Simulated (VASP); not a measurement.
# Na2S (Fm-3m) in VASP: settings compared

Na2S is run at these levels: HSE06, r2SCAN0; tasks: single point.

All numbers are computed with VASP 6.6.1; they aren't measurements. Logs are shortened: lines on timing, memory, paths and dates and some standing lists are left out, and cuts for length are marked.

## 1. The cell of the first run

Symmetry: Fm-3m, No. 225, cubic system. Conventional cell: a = 6.511 Å, b = 6.511 Å, c = 6.511 Å, α = 90.00°, β = 90.00°, γ = 90.00°. Within 3.7 Å of Na (site symmetry -43m) lie 4 S at 2.82 Å and 6 Na at 3.26 Å. Within 3.7 Å of S (site symmetry m-3m) lie 8 Na at 2.82 Å.

## 2. Single point, HSE06

Contents of POSCAR:

```
Na2S
1.0
    0.0000000000      3.2554374590      3.2554374590
    3.2554374590      0.0000000000      3.2554374590
    3.2554374590      3.2554374590      0.0000000000
Na S
2 1
Direct
    0.2500000000      0.2500000000      0.2500000000
    0.7500000000      0.7500000000      0.7500000000
    0.0000000000      0.0000000000      0.0000000000
```

Contents of INCAR.step1:

```
  PREC = Accurate
  ENCUT = 400
  EDIFF = 1E-5
  ISMEAR = 0
  SIGMA = 0.01
  LREAL = F
  LASPH = T
  NELM = 120
  ALGO = Normal
  ISIF = 2
  LWAVE = T
  LCHARG = F
  NBANDS = 17
  GGA = PE
  GGA_COMPAT = F
```

Contents of INCAR.step2:

```
  PREC = Accurate
  ENCUT = 400
  EDIFF = 1E-6
  ISMEAR = 0
  SIGMA = 0.01
  LREAL = F
  LASPH = T
  NELM = 120
  ALGO = Normal
  ISIF = 2
  LWAVE = F
  LCHARG = F
  GGA = PE
  LHFCALC = T
  HFSCREEN = 0.2079
  PRECFOCK = Normal
  NBANDS = 17
  ISTART = 1
  GGA_COMPAT = F
```

Contents of KPOINTS:

```
regular mesh
0
Gamma
  6 6 6
```

Potentials or basis: VASP PAW PBE potentials, release 64 (Na_pv, S).

The run is started by

```sh
> cat potpaw_PBE.64/Na_pv/POTCAR potpaw_PBE.64/S/POTCAR > POTCAR
> cp INCAR.step1 INCAR
> mpirun -np 1 vasp_std > vasp.out
> cp INCAR.step2 INCAR
> mpirun -np 1 vasp_std > vasp.out
```

OUTCAR:

```text
PREC = Accurate
   ENCUT = 400
   EDIFF = 1E-6
   ISMEAR = 0
   LREAL = F
   LASPH = T
   NELM = 120
   ISIF = 2
   GGA = PE
   LHFCALC = T
   HFSCREEN = 0.2079
   PRECFOCK = Normal
   ISTART = 1

 ion  position               nearest neighbor table
   1  0.250  0.250  0.250-
   2  0.750  0.750  0.750-
   3  0.000  0.000  0.000-

  LATTYP: Found a face centered cubic cell.
 ALAT       =     6.5108749180

  Lattice vectors:

 A1 = (   0.0000000000,   3.2554374590,   3.2554374590)
 A2 = (   3.2554374590,   0.0000000000,   3.2554374590)
 A3 = (   3.2554374590,   3.2554374590,   0.0000000000)

Analysis of symmetry for initial positions (statically):
=====================================================================
 Subroutine PRICEL returns:
 Original cell was already a primitive cell.

 Routine SETGRP: Setting up the symmetry group for a
 face centered cubic supercell.

 Subroutine GETGRP returns: Found 48 space group operations
 (whereof 48 operations were pure point group operations)
 out of a pool of 48 trial point group operations.

The static configuration has the point symmetry O_h .

Analysis of symmetry for dynamics (positions and initial velocities):
=====================================================================
 Subroutine PRICEL returns:
 Original cell was already a primitive cell.

 Routine SETGRP: Setting up the symmetry group for a
 face centered cubic supercell.

 Subroutine GETGRP returns: Found 48 space group operations
 (whereof 48 operations were pure point group operations)
 out of a pool of 48 trial point group operations.

The dynamic configuration has the point symmetry O_h .

 Subroutine INISYM returns: Found 48 space group operations
 (whereof 48 operations are pure point group operations),
 and found     1 'primitive' translations

----------------------------------------------------------------------------------------

                                     Primitive cell

  volume of cell :      69.0014

  direct lattice vectors                    reciprocal lattice vectors
     0.000000000  3.255437459  3.255437459    -0.153589189  0.153589189  0.153589189
     3.255437459  0.000000000  3.255437459     0.153589189 -0.153589189  0.153589189
     3.255437459  3.255437459  0.000000000     0.153589189  0.153589189 -0.153589189

  length of vectors
     4.603883806  4.603883806  4.603883806     0.266024279  0.266024279  0.266024279

  position of ions in fractional coordinates (direct lattice)
     0.250000000  0.250000000  0.250000000
     0.750000000  0.750000000  0.750000000
     0.000000000  0.000000000  0.000000000

  ion indices of the primitive-cell ions
   primitive index   ion index
                 1           1
                 2           2
                 3           3

----------------------------------------------------------------------------------------

 KPOINTS: regular mesh

Automatic generation of k-mesh.
 Grid dimensions read from file:
 generate k-points for:    6    6    6

 Generating k-lattice:

  Cartesian coordinates                     Fractional coordinates (reciprocal lattice)
    -0.025598198  0.025598198  0.025598198     0.166666667  0.000000000  0.000000000
     0.025598198 -0.025598198  0.025598198     0.000000000  0.166666667  0.000000000
     0.025598198  0.025598198 -0.025598198     0.000000000  0.000000000  0.166666667

  Length of vectors
     0.044337380  0.044337380  0.044337380

  Shift w.r.t. Gamma in fractional coordinates (k-lattice)
     0.000000000  0.000000000  0.000000000

 Subroutine IBZKPT returns following result:
 ===========================================

 Found     16 irreducible k-points:

 Following reciprocal coordinates:
            Coordinates               Weight
  0.000000  0.000000  0.000000      1.000000
  0.166667  0.000000  0.000000      8.000000
  0.333333  0.000000  0.000000      8.000000
  0.500000  0.000000  0.000000      4.000000
  0.166667  0.166667  0.000000      6.000000
  0.333333  0.166667  0.000000     24.000000
[... 8 lines left out ...]
 -0.333333  0.333333  0.166667     24.000000
 -0.333333  0.500000  0.166667     12.000000
   k-points           NKPTS =     16   k-points in BZ     NKDIM =    216   number of bands    NBANDS=     17
   number of dos      NEDOS =    301   number of ions     NIONS =      3
   total plane-waves  NPLWV =  27000
   dimension x,y,z NGX =    30 NGY =   30 NGZ =   30
   dimension x,y,z NGXF=    60 NGYF=   60 NGZF=   60
   ions per type =               2   1
   NGX,Y,Z   is equivalent  to a cutoff of  10.83, 10.83, 10.83 a.u.
   NGXF,Y,Z  is equivalent  to a cutoff of  21.67, 21.67, 21.67 a.u.
 SYSTEM =  unknown system
   PREC   = accura    normal or accurate (medium, high low for compatibility)
   ISTART =      1    job   : 0-new  1-cont  2-samecut
   ICHARG =      0    charge: 1-file 2-atom 10-const
   ISPIN  =      1    spin polarized calculation?
   LNONCOLLINEAR =      F non collinear calculations
   LSORBIT =      F    spin-orbit coupling
   LASPH  =      T    aspherical Exc in radial PAW
   ENCUT  =  400.0 eV  29.40 Ry    5.42 a.u.   7.51  7.51  7.51*2*pi/ulx,y,z
   NELM   =    120;   NELMIN=  2; NELMDL=  0     # of ELM steps
   EDIFF  = 0.1E-05   stopping-criterion for ELM
   LREAL  =      F    real-space projection
   EDIFFG = 0.1E-04   stopping-criterion for IOM
   NSW    =      0    number of steps for IOM
   IBRION =     -1    ionic relax: 0-MD 1-quasi-New 2-CG
   NFREE  =      0    steps in history (QN), initial steepest desc. (CG)
   ISIF   =      2    stress and relaxation
   ISYM   =      3    0-nonsym 1-usesym 2-fastsym
   POTIM  = 0.5000    time-step for ionic-motion
   TEBEG  =    0.0;   TEEND  =   0.0 temperature during run
   PSTRESS=    0.0 pullay stress
   NELECT =      20.0000    total number of electrons
   NUPDOWN=      -1.0000    fix difference up-down
   EMIN   =  10.00;   EMAX   =-10.00  energy-range for DOS
   EFERMI =   0.00;   METHOD = LEGACY
   ISMEAR =     0;   SIGMA  =   0.01  broadening in eV -4-tet -1-fermi 0-gaus
   EFERMI_NEDOS =   21; number of points for ismear=-14 and -15
   IALGO  =     38    algorithm
   IMIX   =      1    mixing-type and parameters
     AMIX     =   0.40;   BMIX     =  1.00
     AMIX_MAG =   1.60;   BMIX_MAG =  1.00
  volume/ion in A,a.u.               =      23.00       155.21
  Fermi-wavevector in a.u.,A,eV,Ry     =   1.083425  2.047376 15.970648  1.173809
  Thomas-Fermi vector in A             =   2.219491
   LORBIT       =      0    0 simple, 1 ext, 2 COOP (PROOUT), +10 PAW based schemes
   GGA     = PE    functional components
   LHFCALC =     T    Hartree Fock is set to
   PRECFOCK=normal    Normal, Fast or Accurate (Low or Medium for compatibility)
   ENCUT4O =  -1.0   cutoff for four orbital integrals eV
   NKREDX  =     1    reduce k-point grid by
   NKREDY  =     1    reduce k-point grid by
   NKREDZ  =     1    reduce k-point grid by
   AEXX    =    0.2500 exact exchange contribution
   HFSCREEN=    0.2079 screening length (either q_TF or 0.3 A-1)
   HFSCREENC=   0.2079 screening length for correlation (either q_TF or 0.3 A-1)
   ENCUTFOCK=  -1.0 apply spherical cutoff to Coloumb kernel
   IVDW    =     0    specifies the selected vdW correction
   LEPSILON=     F    determine dielectric tensor
   LRPA    =     F    only Hartree local field effects (RPA)
 non-spin polarized calculation
 Gauss-broadening in eV      SIGMA  =   0.01
  energy-cutoff  :      400.00
  volume of cell :       69.00
 maximum number of plane-waves:      1272
  NGX = 24; NGY = 24; NGZ = 24

 number of electron      19.9999976 magnetization

 Free energy of the ion-electron system (eV)
  ---------------------------------------------------
  ext. energy  EPLUGINS =         0.00000000
  ---------------------------------------------------
  free energy    TOTEN  =       -11.50351088 eV

  energy without entropy =      -11.50351088  energy(sigma->0) =      -11.50351088

 E-fermi :  -0.3399     XC(G=0):  -6.5786

 val. band max:       -0.4734798149   @ k =   0.0000   0.0000   0.0000
 cond. band min:       3.0423143767   @ k =   0.0000   0.0000   0.0000
 fundamental gap:      3.5157941916
 Fermi energy:        -0.3398999202

 k-point     1 :       0.0000    0.0000    0.0000
  band No.  band energies     occupation
      1     -24.9987      2.00000
      2     -24.9987      2.00000
      3     -24.9987      2.00000
      4     -24.9466      2.00000
      5     -24.9466      2.00000
      6     -24.9466      2.00000
[... 9 lines left out ...]
     16      10.1499      0.00000
     17      12.0302      0.00000

 k-point     2 :       0.1667    0.0000    0.0000
  band No.  band energies     occupation
      1     -24.9969      2.00000
      2     -24.9956      2.00000
      3     -24.9956      2.00000
      4     -24.9522      2.00000
      5     -24.9504      2.00000
      6     -24.9504      2.00000
[... 9 lines left out ...]
     16       9.6690      0.00000
     17      11.3700      0.00000

 k-point     3 :       0.3333    0.0000    0.0000
  band No.  band energies     occupation
      1     -24.9906      2.00000
      2     -24.9866      2.00000
      3     -24.9866      2.00000
      4     -24.9652      2.00000
      5     -24.9607      2.00000
      6     -24.9607      2.00000
[... 9 lines left out ...]
     16      10.6120      0.00000
     17      11.2434      0.00000

 k-point     4 :       0.5000    0.0000    0.0000
  band No.  band energies     occupation
      1     -24.9820      2.00000
      2     -24.9762      2.00000
      3     -24.9748      2.00000
      4     -24.9748      2.00000
      5     -24.9726      2.00000
      6     -24.9726      2.00000
[... 9 lines left out ...]
     16      12.3528      0.00000
     17      12.3528      0.00000

 k-point     5 :       0.1667    0.1667    0.0000
  band No.  band energies     occupation
      1     -25.0018      2.00000
      2     -25.0018      2.00000
      3     -24.9824      2.00000
      4     -24.9668      2.00000
      5     -24.9449      2.00000
      6     -24.9449      2.00000
[... 9 lines left out ...]
     16      10.5340      0.00000
     17      12.6687      0.00000

 k-point     6 :       0.3333    0.1667    0.0000
  band No.  band energies     occupation
      1     -25.0016      2.00000
      2     -25.0006      2.00000
      3     -24.9850      2.00000
      4     -24.9672      2.00000
      5     -24.9481      2.00000
      6     -24.9472      2.00000
[... 9 lines left out ...]
     16      11.2372      0.00000
     17      12.1733      0.00000

 k-point     7 :       0.5000    0.1667    0.0000
  band No.  band energies     occupation
      1     -25.0009      2.00000
      2     -24.9938      2.00000
      3     -24.9918      2.00000
      4     -24.9590      2.00000
      5     -24.9564      2.00000
      6     -24.9532      2.00000
[... 9 lines left out ...]
     16      12.3516      0.00000
     17      12.9783      0.00000

 k-point     8 :      -0.3333    0.1667    0.0000
  band No.  band energies     occupation
      1     -25.0070      2.00000
      2     -24.9821      2.00000
      3     -24.9779      2.00000
      4     -24.9727      2.00000
      5     -24.9697      2.00000
      6     -24.9446      2.00000
[... 9 lines left out ...]
     16      11.8697      0.00000
     17      12.6713      0.00000
[... 43 lines left out ...]
      1     -25.0187      2.00000
      2     -25.0063      2.00000
      3     -25.0055      2.00000
      4     -24.9447      2.00000
      5     -24.9439      2.00000
      6     -24.9382      2.00000
[... 9 lines left out ...]
     16      12.6671      0.00000
     17      13.0863      0.00000

 k-point    12 :      -0.3333    0.3333    0.0000
  band No.  band energies     occupation
      1     -25.0186      2.00000
      2     -24.9973      2.00000
      3     -24.9944      2.00000
      4     -24.9564      2.00000
      5     -24.9542      2.00000
      6     -24.9362      2.00000
[... 9 lines left out ...]
     16      10.9638      0.00000
     17      14.2046      0.00000

 k-point    13 :       0.5000    0.5000    0.0000
  band No.  band energies     occupation
      1     -25.0254      2.00000
      2     -25.0106      2.00000
      3     -25.0106      2.00000
      4     -24.9393      2.00000
      5     -24.9393      2.00000
      6     -24.9330      2.00000
[... 9 lines left out ...]
     16      12.7255      0.00000
     17      12.9535      0.00000

 k-point    14 :       0.5000    0.3333    0.1667
  band No.  band energies     occupation
      1     -25.0118      2.00000
      2     -25.0024      2.00000
      3     -24.9903      2.00000
      4     -24.9597      2.00000
      5     -24.9514      2.00000
      6     -24.9397      2.00000
[... 9 lines left out ...]
     16      12.0319      0.00000
     17      13.0698      0.00000

 k-point    15 :      -0.3333    0.3333    0.1667
  band No.  band energies     occupation
      1     -25.0149      2.00000
      2     -25.0096      2.00000
      3     -24.9752      2.00000
      4     -24.9751      2.00000
      5     -24.9417      2.00000
      6     -24.9409      2.00000
[... 9 lines left out ...]
     16      11.5068      0.00000
     17      13.0415      0.00000

 k-point    16 :      -0.3333    0.5000    0.1667
  band No.  band energies     occupation
      1     -25.0225      2.00000
      2     -25.0135      2.00000
      3     -24.9929      2.00000
      4     -24.9574      2.00000
      5     -24.9378      2.00000
      6     -24.9347      2.00000
[... 9 lines left out ...]
     16      12.1190      0.00000
     17      12.9353      0.00000

------------------------ aborting loop because EDIFF is reached ----------------------------------------

  FORCE on cell =-STRESS in cart. coord.  units (eV):
  Direction    XX          YY          ZZ          XY          YZ          ZX
  --------------------------------------------------------------------------------------
  -------------------------------------------------------------------------------------
  Total        0.0042994      0.0042994      0.0042994      0.0000000      0.0000000      0.0000000
  in kB        0.0998309      0.0998309      0.0998309      0.0000000      0.0000000      0.0000000
  external PRESSURE =       0.0998309 kB  Pullay stress =       0.0000000 kB

 VOLUME and BASIS-vectors are now :
 -----------------------------------------------------------------------------
  energy-cutoff  :      400.00
  volume of cell :       69.00
      direct lattice vectors                 reciprocal lattice vectors
     0.000000000  3.255437459  3.255437459    -0.153589189  0.153589189  0.153589189
     3.255437459  0.000000000  3.255437459     0.153589189 -0.153589189  0.153589189
     3.255437459  3.255437459  0.000000000     0.153589189  0.153589189 -0.153589189

 POSITION                                       TOTAL-FORCE (eV/Angst)
 -----------------------------------------------------------------------------------
      1.62772      1.62772      1.62772         0.000000      0.000000      0.000000
      4.88316      4.88316      4.88316         0.000000      0.000000     -0.000000
      0.00000      0.00000      0.00000        -0.000000     -0.000000      0.000000
 -----------------------------------------------------------------------------------
    total drift:                               -0.000006      0.000003     -0.000001

  FREE ENERGIE OF THE ION-ELECTRON SYSTEM (eV)
  ---------------------------------------------------
  free  energy   TOTEN  =       -11.5035108843 eV

  energy  without entropy=      -11.5035108843  energy(sigma->0) =      -11.50351088
```

It took 34 min on 1 thread of Intel Xeon Platinum 8375C at 2.90GHz (Ice Lake), shared host; peak memory 0.28 GiB.

Results:

```yaml
Free_energy: -11.5035 eV
Pressure: 0.0 GPa
Band_gap_on_the_k_mesh: 3.52 eV
```

Levels at points of the mesh, in eV from the valence-band top:
```tsv
k point	band 8	band 9	band 10	band 11	band 12	band 13
(0.00, 0.00, 0.00)	0.00	0.00	0.00	3.52	8.96	8.96
(0.50, 0.00, 0.00)	-1.78	-0.15	-0.15	5.95	7.61	8.29
(0.50, 0.50, 0.00)	-1.59	-0.51	-0.51	4.78	7.18	9.92
```

Caveat: the PAW data sets were made with another functional, which shifts forces and pressure a little.

## 3. Single point, r2SCAN0

POSCAR is that of step 2.

Contents of INCAR.step1:

```
PREC = Accurate
ENCUT = 440
EDIFF = 1E-5
ISMEAR = 0
SIGMA = 0.01
LREAL = F
LASPH = T
NELM = 120
ALGO = Normal
ISIF = 2
LWAVE = T
NBANDS = 17
GGA = PE
GGA_COMPAT = F
```

Contents of INCAR.step2:

```
PREC = Accurate
ENCUT = 440
EDIFF = 1E-6
ISMEAR = 0
SIGMA = 0.01
LREAL = F
LASPH = T
NELM = 120
ALGO = Normal
ISIF = 2
LWAVE = F
LCHARG = T
METAGGA = R2SCAN
LHFCALC = T
AEXX = 0.25
LMIXTAU = T
PRECFOCK = Normal
LELF = T
LVHAR = T
NBANDS = 17
ISTART = 1
GGA_COMPAT = F
```

KPOINTS is that of step 2.

Potentials or basis: VASP PAW PBE potentials, release 64 (Na_pv, S).

The run is started by

```sh
> cat potpaw_PBE.64/Na_pv/POTCAR potpaw_PBE.64/S/POTCAR > POTCAR
> cp INCAR.step1 INCAR
> mpirun -np 1 vasp_std > vasp.out
> cp INCAR.step2 INCAR
> mpirun -np 1 vasp_std > vasp.out
```

OUTCAR:

```text
PREC = Accurate
   ENCUT = 440
   EDIFF = 1E-6
   ISMEAR = 0
   LREAL = F
   LASPH = T
   NELM = 120
   ISIF = 2
   METAGGA = R2SCAN
   LHFCALC = T
   AEXX = 0.25
   PRECFOCK = Normal
   ISTART = 1

 ion  position               nearest neighbor table
   1  0.250  0.250  0.250-
   2  0.750  0.750  0.750-
   3  0.000  0.000  0.000-

  LATTYP: Found a face centered cubic cell.
[... 508 lines left out ...]
     17      13.5083      0.00000

------------------------ aborting loop because EDIFF is reached ----------------------------------------

  FORCE on cell =-STRESS in cart. coord.  units (eV):
  Direction    XX          YY          ZZ          XY          YZ          ZX
  --------------------------------------------------------------------------------------
  -------------------------------------------------------------------------------------
  Total       -0.1841990     -0.1841990     -0.1841990     -0.0000000      0.0000000      0.0000000
  in kB       -4.2770051     -4.2770051     -4.2770051     -0.0000000      0.0000000      0.0000000
  external PRESSURE =      -4.2770051 kB  Pullay stress =       0.0000000 kB

 VOLUME and BASIS-vectors are now :
 -----------------------------------------------------------------------------
  energy-cutoff  :      440.00
  volume of cell :       69.00
      direct lattice vectors                 reciprocal lattice vectors
     0.000000000  3.255437459  3.255437459    -0.153589189  0.153589189  0.153589189
     3.255437459  0.000000000  3.255437459     0.153589189 -0.153589189  0.153589189
     3.255437459  3.255437459  0.000000000     0.153589189  0.153589189 -0.153589189

 POSITION                                       TOTAL-FORCE (eV/Angst)
 -----------------------------------------------------------------------------------
      1.62772      1.62772      1.62772         0.000000      0.000000      0.000000
      4.88316      4.88316      4.88316        -0.000000     -0.000000     -0.000000
      0.00000      0.00000      0.00000         0.000000      0.000000      0.000000
 -----------------------------------------------------------------------------------
    total drift:                                0.000000     -0.000000     -0.000000

  FREE ENERGIE OF THE ION-ELECTRON SYSTEM (eV)
  ---------------------------------------------------
  free  energy   TOTEN  =       -19.1380373472 eV

  energy  without entropy=      -19.1380373472  energy(sigma->0) =      -19.13803735
```

It took 79 min on 1 thread of Oxide Virtual Turin-like, shared host; peak memory 0.18 GiB.

Results:

| Item | Value |
| --- | --- |
| Free energy | -19.1380 eV |
| Pressure | -0.4 GPa |
| Band gap on the k mesh | 4.52 eV |

Caveat: the PAW data sets were made with another functional, which shifts forces and pressure a little.
